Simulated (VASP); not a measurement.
# Mg2CdN2 (P-3m1) in VASP: a series of runs

Runs on Mg2CdN2. Level: PBE. Tasks: single point.

All numbers are computed with VASP 6.6.1; they aren't measurements. Logs are shortened: lines on timing, memory, paths and dates and some standing lists are left out, and cuts for length are marked.

### 1 The cell of the first run

Symmetry: P-3m1, No. 164, trigonal system. Conventional cell: a = 3.553 Å, b = 3.553 Å, c = 5.984 Å, α = 90.00°, β = 90.00°, γ = 120.00°. Mg (site symmetry 3m) has 4 N at 2.10 to 2.28 Å and 3 Mg at 2.75 Å within 2.8 Å. Cd (site symmetry -3m) has 6 N at 2.62 Å and 6 Mg at 2.92 Å and 6 Cd at 3.55 Å within 3.6 Å. N (site symmetry 3m) has 4 Mg at 2.10 to 2.28 Å and 3 Cd at 2.62 Å within 2.8 Å.

### 2 Single point, PBE

Input file INCAR:

```
PREC = Accurate ; ENCUT = 600
EDIFF = 1E-6 ; ISMEAR = -1
SIGMA = 0.02 ; LREAL = False
LASPH = True ; NELM = 120
ALGO = Normal ; ISIF = 2
LWAVE = False ; LCHARG = False
GGA = PE ; NBANDS = 21
GGA_COMPAT = False
```

Input file KPOINTS:

```
Automatic mesh
0
Gamma
  6 6 4
```

Input file POSCAR:

```
Mg2CdN2
1.0
    3.5528800000      0.0000000000      0.0000000000
   -1.7764400000      3.0768900000      0.0000000000
    0.0000000000      0.0000000000      5.9838300000
Mg Cd N
2 1 2
Direct
    0.6666666667      0.3333333333      0.1534400000
    0.3333333333      0.6666666667      0.8465600000
    0.0000000000      0.0000000000      0.5000000000
    0.6666666667      0.3333333333      0.7722300000
    0.3333333333      0.6666666667      0.2277700000
```

Potentials or basis: VASP PAW PBE potentials, release 64 (Mg, Cd, N).

Command:

```
$ cat potpaw_PBE.64/Mg/POTCAR potpaw_PBE.64/Cd/POTCAR potpaw_PBE.64/N/POTCAR > POTCAR
$ mpirun -np 1 vasp_std > vasp.out
```

OUTCAR:

```text
PREC = Accurate
   ENCUT = 600
   EDIFF = 1E-6
   ISMEAR = -1
   LREAL = False
   LASPH = True
   NELM = 120
   ISIF = 2
   GGA = PE

 ion  position               nearest neighbor table
   1  0.667  0.333  0.153-   5 2.10   5 2.10   5 2.10   4 2.28   2 2.75   2 2.75   2 2.75   3 2.92
                             3 2.92   3 2.92
   2  0.333  0.667  0.847-   4 2.10   4 2.10   4 2.10   5 2.28   1 2.75   1 2.75   1 2.75   3 2.92
                             3 2.92   3 2.92
   3  0.000  0.000  0.500-   4 2.62   5 2.62   4 2.62   5 2.62   4 2.62   5 2.62   1 2.92   2 2.92
                             2 2.92   1 2.92   1 2.92   2 2.92
   4  0.667  0.333  0.772-   2 2.10   2 2.10   2 2.10   1 2.28   3 2.62   3 2.62   3 2.62
   5  0.333  0.667  0.228-   1 2.10   1 2.10   1 2.10   2 2.28   3 2.62   3 2.62   3 2.62

  LATTYP: Found a hexagonal cell.
 ALAT       =     3.5528800000
 C/A-ratio  =     1.6842195627

  Lattice vectors:

 A1 = (   3.5528800000,   0.0000000000,   0.0000000000)
 A2 = (  -1.7764400000,   3.0768900000,   0.0000000000)
 A3 = (   0.0000000000,   0.0000000000,   5.9838300000)

Analysis of symmetry for initial positions (statically):
=====================================================================
 Subroutine PRICEL returns:
 Original cell was already a primitive cell.

 Routine SETGRP: Setting up the symmetry group for a
 hexagonal supercell.

 Subroutine GETGRP returns: Found 12 space group operations
 (whereof 12 operations were pure point group operations)
 out of a pool of 24 trial point group operations.

The static configuration has the point symmetry D_3d.

Analysis of symmetry for dynamics (positions and initial velocities):
=====================================================================
 Subroutine PRICEL returns:
 Original cell was already a primitive cell.

 Routine SETGRP: Setting up the symmetry group for a
 hexagonal supercell.

 Subroutine GETGRP returns: Found 12 space group operations
 (whereof 12 operations were pure point group operations)
 out of a pool of 24 trial point group operations.

The dynamic configuration has the point symmetry D_3d.

 Subroutine INISYM returns: Found 12 space group operations
 (whereof 12 operations are pure point group operations),
 and found     1 'primitive' translations

----------------------------------------------------------------------------------------

                                     Primitive cell

  volume of cell :      65.4142

  direct lattice vectors                    reciprocal lattice vectors
     3.552880000  0.000000000  0.000000000     0.281461800  0.162501747  0.000000000
    -1.776440000  3.076890000  0.000000000     0.000000000  0.325003494  0.000000000
     0.000000000  0.000000000  5.983830000     0.000000000  0.000000000  0.167117047

  length of vectors
     3.552880000  3.552884905  5.983830000     0.325003942  0.325003494  0.167117047

  position of ions in fractional coordinates (direct lattice)
     0.666666667  0.333333333  0.153440000
     0.333333333  0.666666667  0.846560000
     0.000000000  0.000000000  0.500000000
     0.666666667  0.333333333  0.772230000
     0.333333333  0.666666667  0.227770000

  ion indices of the primitive-cell ions
   primitive index   ion index
                 1           1
                 2           2
                 3           3
                 4           4
                 5           5

----------------------------------------------------------------------------------------

 KPOINTS: Automatic mesh

Automatic generation of k-mesh.
 Grid dimensions read from file:
 generate k-points for:    6    6    4

 Generating k-lattice:

  Cartesian coordinates                     Fractional coordinates (reciprocal lattice)
     0.046910300  0.027083624  0.000000000     0.166666667  0.000000000  0.000000000
     0.000000000  0.054167249  0.000000000     0.000000000  0.166666667  0.000000000
     0.000000000  0.000000000  0.041779262     0.000000000  0.000000000  0.250000000

  Length of vectors
     0.054167324  0.054167249  0.041779262

  Shift w.r.t. Gamma in fractional coordinates (k-lattice)
     0.000000000  0.000000000  0.000000000

 Subroutine IBZKPT returns following result:
 ===========================================

 Found     24 irreducible k-points:

 Following reciprocal coordinates:
            Coordinates               Weight
  0.000000  0.000000  0.000000      1.000000
  0.166667 -0.000000  0.000000      6.000000
  0.333333 -0.000000  0.000000      6.000000
  0.500000  0.000000  0.000000      3.000000
  0.166667  0.166667  0.000000      6.000000
  0.333333  0.166667  0.000000     12.000000
[... 16 lines left out ...]
  0.333333  0.166667  0.500000     12.000000
  0.333333  0.333333  0.500000      2.000000
   k-points           NKPTS =     24   k-points in BZ     NKDIM =     24   number of bands    NBANDS=     21
   number of dos      NEDOS =    301   number of ions     NIONS =      5
   total plane-waves  NPLWV =  37632
   dimension x,y,z NGX =    28 NGY =   28 NGZ =   48
   dimension x,y,z NGXF=    56 NGYF=   56 NGZF=   96
   ions per type =               2   1   2
   NGX,Y,Z   is equivalent  to a cutoff of  13.10, 13.10, 13.34 a.u.
   NGXF,Y,Z  is equivalent  to a cutoff of  26.20, 26.20, 26.67 a.u.
 SYSTEM =  unknown system
   PREC   = accura    normal or accurate (medium, high low for compatibility)
   ISTART =      0    job   : 0-new  1-cont  2-samecut
   ICHARG =      2    charge: 1-file 2-atom 10-const
   ISPIN  =      1    spin polarized calculation?
   LNONCOLLINEAR =      F non collinear calculations
   LSORBIT =      F    spin-orbit coupling
   LASPH  =      T    aspherical Exc in radial PAW
   ENCUT  =  600.0 eV  44.10 Ry    6.64 a.u.   7.10  7.10 11.95*2*pi/ulx,y,z
   NELM   =    120;   NELMIN=  2; NELMDL= -5     # of ELM steps
   EDIFF  = 0.1E-05   stopping-criterion for ELM
   LREAL  =      F    real-space projection
   EDIFFG = 0.1E-04   stopping-criterion for IOM
   NSW    =      0    number of steps for IOM
   IBRION =     -1    ionic relax: 0-MD 1-quasi-New 2-CG
   NFREE  =      0    steps in history (QN), initial steepest desc. (CG)
   ISIF   =      2    stress and relaxation
   ISYM   =      2    0-nonsym 1-usesym 2-fastsym
   POTIM  = 0.5000    time-step for ionic-motion
   TEBEG  =    0.0;   TEEND  =   0.0 temperature during run
   PSTRESS=    0.0 pullay stress
   NELECT =      26.0000    total number of electrons
   NUPDOWN=      -1.0000    fix difference up-down
   EMIN   =  10.00;   EMAX   =-10.00  energy-range for DOS
   EFERMI =   0.00;   METHOD = LEGACY
   ISMEAR =    -1;   SIGMA  =   0.02  broadening in eV -4-tet -1-fermi 0-gaus
   EFERMI_NEDOS =   21; number of points for ismear=-14 and -15
   IALGO  =     38    algorithm
   IMIX   =      4    mixing-type and parameters
     AMIX     =   0.40;   BMIX     =  1.00
     AMIX_MAG =   1.60;   BMIX_MAG =  1.00
  volume/ion in A,a.u.               =      13.08        88.29
  Fermi-wavevector in a.u.,A,eV,Ry     =   1.203673  2.274613 19.712527  1.448830
  Thomas-Fermi vector in A             =   2.339420
   LORBIT       =      0    0 simple, 1 ext, 2 COOP (PROOUT), +10 PAW based schemes
   GGA     = PE    functional components
   LHFCALC =     F    Hartree Fock is set to
   AEXX    =    0.0000 exact exchange contribution
   IVDW    =     0    specifies the selected vdW correction
   LEPSILON=     F    determine dielectric tensor
   LRPA    =     F    only Hartree local field effects (RPA)
 non-spin polarized calculation
  energy-cutoff  :      600.00
  volume of cell :       65.41
 maximum number of plane-waves:      2211
   NGX = 15   NGY = 15   NGZ = 23

 number of electron      26.0000004 magnetization

 Free energy of the ion-electron system (eV)
  ---------------------------------------------------
  ext. energy  EPLUGINS =         0.00000000
  ---------------------------------------------------
  free energy    TOTEN  =       -21.63131320 eV

  energy without entropy =      -21.63131106  energy(sigma->0) =      -21.63131213

 E-fermi :   2.9659     XC(G=0): -10.6288

 val. band max:        2.7689480799   @ k =   0.1667  -0.0000   0.0000
 cond. band min:       3.1231760566   @ k =   0.0000   0.0000   0.0000
 fundamental gap:      0.3542279767
 Fermi energy:         2.9658816907

 k-point     1 :       0.0000    0.0000    0.0000
  band No.  band energies     occupation
      1     -10.4221      2.00000
      2      -9.3910      2.00000
      3      -4.9263      2.00000
      4      -4.7920      2.00000
      5      -4.7920      2.00000
      6      -4.6146      2.00000
[... 13 lines left out ...]
     20      14.6441      0.00000
     21      14.6441      0.00000

 k-point     2 :       0.1667   -0.0000    0.0000
  band No.  band energies     occupation
      1     -10.2158      2.00000
      2      -9.3377      2.00000
      3      -4.8752      2.00000
      4      -4.7903      2.00000
      5      -4.6972      2.00000
      6      -4.6439      2.00000
[... 13 lines left out ...]
     20      13.0824      0.00000
     21      13.5287      0.00000

 k-point     3 :       0.3333   -0.0000    0.0000
  band No.  band energies     occupation
      1      -9.7294      2.00000
      2      -9.2505      2.00000
      3      -4.9614      2.00000
      4      -4.7408      2.00000
      5      -4.7038      2.00000
      6      -4.4942      2.00000
[... 13 lines left out ...]
     20      12.1895      0.00000
     21      13.6982      0.00000

 k-point     4 :       0.5000    0.0000    0.0000
  band No.  band energies     occupation
      1      -9.3618      2.00000
      2      -9.2939      2.00000
      3      -5.0371      2.00000
      4      -4.7668      2.00000
      5      -4.7329      2.00000
      6      -4.3866      2.00000
[... 13 lines left out ...]
     20      12.1666      0.00000
     21      14.0526      0.00000

 k-point     5 :       0.1667    0.1667    0.0000
  band No.  band energies     occupation
      1      -9.8681      2.00000
      2      -9.2640      2.00000
      3      -4.8656      2.00000
      4      -4.7778      2.00000
      5      -4.7125      2.00000
      6      -4.5424      2.00000
[... 13 lines left out ...]
     20      12.2978      0.00000
     21      13.4952      0.00000

 k-point     6 :       0.3333    0.1667    0.0000
  band No.  band energies     occupation
      1      -9.4320      2.00000
      2      -9.2270      2.00000
      3      -4.9382      2.00000
      4      -4.7777      2.00000
      5      -4.7101      2.00000
      6      -4.4687      2.00000
[... 13 lines left out ...]
     20      12.1169      0.00000
     21      13.6234      0.00000

 k-point     7 :       0.3333    0.3333    0.0000
  band No.  band energies     occupation
      1      -9.2446      2.00000
      2      -9.2446      2.00000
      3      -4.8396      2.00000
      4      -4.8396      2.00000
      5      -4.6531      2.00000
      6      -4.4990      2.00000
[... 13 lines left out ...]
     20      11.6840      0.00000
     21      14.7480      0.00000
[... 291 lines left out ...]
      1      -9.6379      2.00000
      2      -9.3375      2.00000
      3      -4.9713      2.00000
      4      -4.7140      2.00000
      5      -4.7077      2.00000
      6      -4.5400      2.00000
[... 13 lines left out ...]
     20      12.1892      0.00000
     21      13.3025      0.00000

 k-point    21 :       0.5000    0.0000    0.5000
  band No.  band energies     occupation
      1      -9.4743      2.00000
      2      -9.1556      2.00000
      3      -5.0467      2.00000
      4      -4.7378      2.00000
      5      -4.7062      2.00000
      6      -4.4088      2.00000
[... 13 lines left out ...]
     20      12.0609      0.00000
     21      13.1823      0.00000

 k-point    22 :       0.1667    0.1667    0.5000
  band No.  band energies     occupation
      1      -9.7104      2.00000
      2      -9.4338      2.00000
      3      -4.8746      2.00000
      4      -4.7538      2.00000
      5      -4.7120      2.00000
      6      -4.6212      2.00000
[... 13 lines left out ...]
     20      12.4632      0.00000
     21      13.3175      0.00000

 k-point    23 :       0.3333    0.1667    0.5000
  band No.  band energies     occupation
      1      -9.4435      2.00000
      2      -9.2023      2.00000
      3      -4.9410      2.00000
      4      -4.7535      2.00000
      5      -4.6813      2.00000
      6      -4.4967      2.00000
[... 13 lines left out ...]
     20      12.4972      0.00000
     21      13.4625      0.00000

 k-point    24 :       0.3333    0.3333    0.5000
  band No.  band energies     occupation
      1      -9.2439      2.00000
      2      -9.2439      2.00000
      3      -4.8206      2.00000
      4      -4.8205      2.00000
      5      -4.6284      2.00000
      6      -4.4737      2.00000
[... 13 lines left out ...]
     20      11.9091      0.00000
     21      14.2849      0.00000

------------------------ aborting loop because EDIFF is reached ----------------------------------------

  FORCE on cell =-STRESS in cart. coord.  units (eV):
  Direction    XX          YY          ZZ          XY          YZ          ZX
  --------------------------------------------------------------------------------------
  -------------------------------------------------------------------------------------
  Total       -0.1892802     -0.1892809     -0.1737630      0.0000000      0.0000000      0.0000000
  in kB       -4.6360054     -4.6360225     -4.2559466      0.0000000      0.0000000      0.0000000
  external PRESSURE =      -4.5093248 kB  Pullay stress =       0.0000000 kB

 VOLUME and BASIS-vectors are now :
 -----------------------------------------------------------------------------
  energy-cutoff  :      600.00
  volume of cell :       65.41
      direct lattice vectors                 reciprocal lattice vectors
     3.552880000  0.000000000  0.000000000     0.281461800  0.162501747  0.000000000
    -1.776440000  3.076890000  0.000000000     0.000000000  0.325003494  0.000000000
     0.000000000  0.000000000  5.983830000     0.000000000  0.000000000  0.167117047

 POSITION                                       TOTAL-FORCE (eV/Angst)
 -----------------------------------------------------------------------------------
      1.77644      1.02563      0.91816        -0.000000     -0.000000      0.027026
     -0.00000      2.05126      5.06567         0.000000      0.000000     -0.027026
      0.00000      0.00000      2.99192        -0.000000     -0.000000     -0.000000
      1.77644      1.02563      4.62089         0.000000     -0.000000      0.008132
     -0.00000      2.05126      1.36294        -0.000000      0.000000     -0.008132
 -----------------------------------------------------------------------------------
    total drift:                               -0.000000      0.000000      0.000000

  FREE ENERGIE OF THE ION-ELECTRON SYSTEM (eV)
  ---------------------------------------------------
  free  energy   TOTEN  =       -21.6313132037 eV

  energy  without entropy=      -21.6313110616  energy(sigma->0) =      -21.63131213
```

Run time: 35 s. Hardware: 1 thread of Intel Xeon (Emerald Rapids), shared host; peak memory 0.21 GiB.

Results:

```
Free energy            : -21.6313 eV
Pressure               : -0.5 GPa
Largest force          : 0.027 eV/Å
Band gap on the k mesh : 0.35 eV (least direct gap 0.68 eV)
```

Forces on the atoms (eV/Å):
```
Mg   0.000  0.000  0.027
Mg   0.000  0.000 -0.027
Cd   0.000  0.000  0.000
N    0.000  0.000  0.008
N    0.000  0.000 -0.008
```

Caveat: semilocal functionals underestimate gaps, and a narrow one can read as zero. A k mesh can miss the band edges.

### 3 Single point, PBE

This run uses another cell than the first one, of 13.61 Å³/atom.

Input file INCAR:

```
ALGO = Normal
EDIFF = 1E-6
ENCUT = 600
GGA = PE
GGA_COMPAT = False
ISIF = 2
ISMEAR = -1
LASPH = True
LCHARG = True
LELF = True
LREAL = False
LVHAR = True
LWAVE = False
NBANDS = 21
NELM = 120
PREC = Accurate
SIGMA = 0.02
```

Input file KPOINTS:

```
k-points
0
Gamma
  6 6 4
```

POSCAR: that of step 2 with these lines changed.

```diff
@@ -2,4 +2,4 @@
 1.0
-    3.5528800000      0.0000000000      0.0000000000
-   -1.7764400000      3.0768900000      0.0000000000
+    3.6239376000      0.0000000000      0.0000000000
+   -1.8119688000      3.1384278000      0.0000000000
     0.0000000000      0.0000000000      5.9838300000
```

Potentials or basis: VASP PAW PBE potentials, release 64 (Mg, Cd, N).

Command:

```
$ cat potpaw_PBE.64/Mg/POTCAR potpaw_PBE.64/Cd/POTCAR potpaw_PBE.64/N/POTCAR > POTCAR
$ mpirun -np 1 vasp_std > vasp.out
```

Run time: 51 s. Hardware: 1 thread of Intel Xeon 8481C, shared host; peak memory 0.22 GiB.

Results (log left out):

```yaml
Free_energy: -21.5824 eV
Pressure: -4.7 GPa
Largest_force: 0.082 eV/Å
Band_gap_on_the_k_mesh: 0.15 eV (least direct gap 0.47 eV)
```

Forces on the atoms (eV/Å):
```
Mg   0.000  0.000  0.067
Mg   0.000  0.000 -0.067
Cd   0.000  0.000  0.000
N    0.000  0.000  0.082
N    0.000  0.000 -0.082
```

Stress tensor (GPa, compression positive):
```
-5.61  0.00  0.00
 0.00 -5.61  0.00
 0.00  0.00 -2.80
```

Levels at points of the mesh, in eV from the valence-band top:
```
           k point  band 11  band 12  band 13  band 14  band 15  band 16
(0.00, 0.00, 0.00)    -0.38    -0.38    -0.32     0.15     3.90     6.72
(0.50, 0.00, 0.00)    -1.48    -0.95    -0.22     3.35     3.87     4.87
(0.00, 0.00, 0.50)    -0.63    -0.13    -0.13     2.70     2.78     7.51
(0.50, 0.00, 0.50)    -0.97    -0.85    -0.58     2.67     3.04     6.40
```

Caveat: the cell stands under tension; semilocal functionals underestimate gaps, and a narrow one can read as zero. A k mesh can miss the band edges.
